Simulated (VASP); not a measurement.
Here is a VASP 6.6.1 calculation.

Contents of INCAR:

```
PREC = Accurate
ENCUT = 400
EDIFF = 1E-8
ISMEAR = -1
SIGMA = 0.08
LREAL = False
LASPH = True
NELM = 120
ALGO = Normal
ISIF = 2
LWAVE = False
LCHARG = False
GGA = PE
LEFG = True
NBANDS = 11
GGA_COMPAT = False
```

Contents of KPOINTS:

```
Automatic mesh
0
Gamma
  12 12 12
```

POSCAR

```
Pt
1.0
    2.6511969000      0.0000000000      0.0000000000
    0.0000000000      2.6511969000      0.0000000000
    0.0000000000      0.0000000000      2.6249474257
Pt
1
Direct
    0.0000000000      0.0000000000      0.0000000000
```

Potentials or basis: VASP PAW PBE potentials, release 64 (Pt).

The run is started by

```bash
$ cat potpaw_PBE.64/Pt/POTCAR > POTCAR
$ mpirun -np 1 vasp_std > vasp.out
```

(1) What does it give for the pressure?

(2) What does it give for the band gap on the k mesh?

Results:

(1) -3.9 GPa.

(2) zero (bands 5 and 6 overlap by 2.95 eV).

Caveat: the cell differs from its parent crystal (x and y stretched by +1 %, z held); the cell stands under tension; without QUAD_EFG the Cq values of the log hold for a quadrupole moment of 1 mb, not for the nuclei; spin-orbit coupling is left out, which moves the levels of the heavy elements.

Timing: the VASP run behind this took 20 s on one MPI rank of Intel Xeon 8481C. The host was shared with other jobs.
